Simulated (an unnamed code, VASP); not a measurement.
# TiNi: VASP beside the unnamed code

INCAR

```
SYSTEM = TiNi
  ALGO = Fast
  EDIFF = 1E-6
  ENCUT = 520
  ISIF = 2
  ISMEAR = 0
  LASPH = .TRUE.
  LCHARG = .FALSE.
  LREAL = .FALSE.
  LWAVE = .FALSE.
  NBANDS = 30
  NELM = 80
  PREC = Accurate
  SIGMA = 0.1
```

The input KPOINTS:

```
k-points
0
G
  12 16 10
  0 0 0
```

POSCAR

```
TiNi
1.0
    4.1661006723      0.0000000000      0.0000000000
    0.0000000000      2.8472993515      0.0000000000
    0.0000000000      0.0000000000      4.6018065832
Ti Ni
2 2
Direct
    0.2500000000      0.5000000000      0.7239651244
    0.7500000000      0.5000000000      0.2760348756
    0.2500000000      0.0000000000      0.1836489332
    0.7500000000      0.0000000000      0.8163510668
```

Input for the unnamed code:

```yaml
crystal:
  lattice:
    - [4.1661006723, 0.0, 0.0]
    - [0.0, 2.8472993515, 0.0]
    - [0.0, 0.0, 4.6018065832]
  atoms:
    - { symbol: Ti, position: [0.25, 0.5, 0.7239651244] }
    - { symbol: Ti, position: [0.75, 0.5, 0.2760348756] }
    - { symbol: Ni, position: [0.25, 0.0, 0.1836489332] }
    - { symbol: Ni, position: [0.75, 0.0, 0.8163510668] }
basis:
  ecutwfc: 420
kpoints:
  mp_grid: { grid: [12, 16, 10] }
  band_path:
    path:
      - [[0.0, 0.0, 0.0], [0.5, 0.0, 0.0], [0.5, 0.5, 0.0], [0.0, 0.5, 0.0], [0.0, 0.0, 0.0], [0.0, 0.0, 0.5], [0.5, 0.0, 0.5], [0.5, 0.5, 0.5], [0.0, 0.5, 0.5], [0.0, 0.0, 0.5]]
      - [[0.5, 0.0, 0.0], [0.5, 0.0, 0.5]]
      - [[0.0, 0.5, 0.0], [0.0, 0.5, 0.5]]
      - [[0.5, 0.5, 0.0], [0.5, 0.5, 0.5]]
    npoints: 14
hamiltonian:
  xc: lda
scf:
  occupations: { method: gaussian, width: 0.1 }
  n_extra_bands: 10
output:
  forces: true
  stress: true
  eigenvalues: true
  populations: true
  dos: { projected: true, de: 0.02, nscf_kmesh: { grid: [15, 20, 12] } }
  bader: true
  write_density: true
  write_potential: true
  elf: true
  volumetric_format: npy
```

Alike in both runs: task single point; functional LDA; k mesh 12 × 16 × 10; occupations gaussian, width 0.1 eV; no spin polarisation.

|  | VASP | unnamed code |
| --- | --- | --- |
| version | VASP 6.6.1 | unnamed code |
| potentials or method | VASP PAW LDA potentials, release 64 (Ti_sv, Ni), cutoff 520 eV | scalar-relativistic, plane waves, PAW |
| valence electrons in the cell | 44 | 60 |

```tsv
	VASP	unnamed code	unnamed code less VASP
gap on the k mesh at the Fermi level (eV)	none	none	-
pressure (GPa)	-11.6	-12.1	-0.46
traceless stress, the component that is largest in VASP (GPa)	0.66	0.70	+0.037
rms of the force components (eV/Å)	0.097	0.101	+0.0044
```

LDA's correlation is that of Perdew and Zunger in VASP and of Perdew and Wang (1992) in the unnamed code. Atom by atom the forces differ by 0.005 eV/Å (rms over components). A gap of «none» marks a metal or a gap that the smearing closes. VASP's potentials hold 44 valence electrons a cell and the unnamed code's 60, so a difference there can come from the potentials and not from the codes.

Time and hardware:

- unnamed code: 115 s of wall time on 1 thread of an Arm Neoverse V2, started by `dft run input.yaml --threads 1 --pin off --max-ram 2560MiB --backend cpu --events-out ev --progress --plain --runs-dir out`.

Each run was timed once on a host shared with other jobs, which can slow it. A run may also have computed things that aren't shown. The unnamed code was a development build. These times show the scale of the cost.
